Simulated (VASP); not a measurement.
Write the native input for VASP 6.6.1 that does the following.

| Property | Result |
| --- | --- |
| Task | single point |
| Functional | BLYP |
| Dispersion | D3(BJ) |
| Potentials or basis | VASP PAW PBE potentials, release 64 (Ta_pv) |
| Cutoff | 520 eV |
| k mesh | 1 × 1 × 10 |
| Occupations | fermi-dirac, width 0.1 eV |
| Spin | no spin polarisation |
| Dipole correction | no |
| Further INCAR settings | ALGO = Normal; EDIFF = 1e-06; NBANDS = 30 |

The structure of Ta lies in POSCAR:

```
Ta
1.0
   22.6869145536      0.0000000000      0.0000000000
    0.0000000000     22.6869145536      0.0000000000
    0.0000000000      0.0000000000      2.4368448207
Ta
4
Direct
    0.3187784213      0.8187784213      0.0000000000
    0.6812215787      0.1812215787      0.0000000000
    0.1812215787      0.3187784213      0.0000000000
    0.8187784213      0.6812215787      0.0000000000
```

These files were run (other wordings do the same):

INCAR

```
AGGAC = 1.0
AGGAX = 1.0
ALDAC = 0.0
ALDAX = 1.0
ALGO = Normal
EDIFF = 1E-6
ENCUT = 520
GGA = B5
ISIF = 2
ISMEAR = -1
IVDW = 12
LASPH = True
LCHARG = False
LREAL = False
LWAVE = False
NBANDS = 30
NELM = 100
PREC = Accurate
SIGMA = 0.1
VDW_A1 = 0.4298
VDW_A2 = 4.2359
VDW_S6 = 1.0
VDW_S8 = 2.6996
```

KPOINTS

```
k-points
0
Gamma
  1 1 10
```

Potentials or basis: VASP PAW PBE potentials, release 64 (Ta_pv).

Command:

```bash
$ cat potpaw_PBE.64/Ta_pv/POTCAR > POTCAR
$ mpirun -np 1 vasp_std > vasp.out
```

Results of the run:

```
Band gap on the k mesh     : zero (bands 22 and 23 overlap by 2.24 eV)
Dispersion energy per atom : -0.186 eV
```

Caveat: spin-orbit coupling is left out, which moves the levels of the heavy elements.

Wall time 18 min on 1 thread of Intel(R) Xeon(R) Platinum 8488C (Sapphire Rapids), on a shared host, peak memory 1.1 GiB.
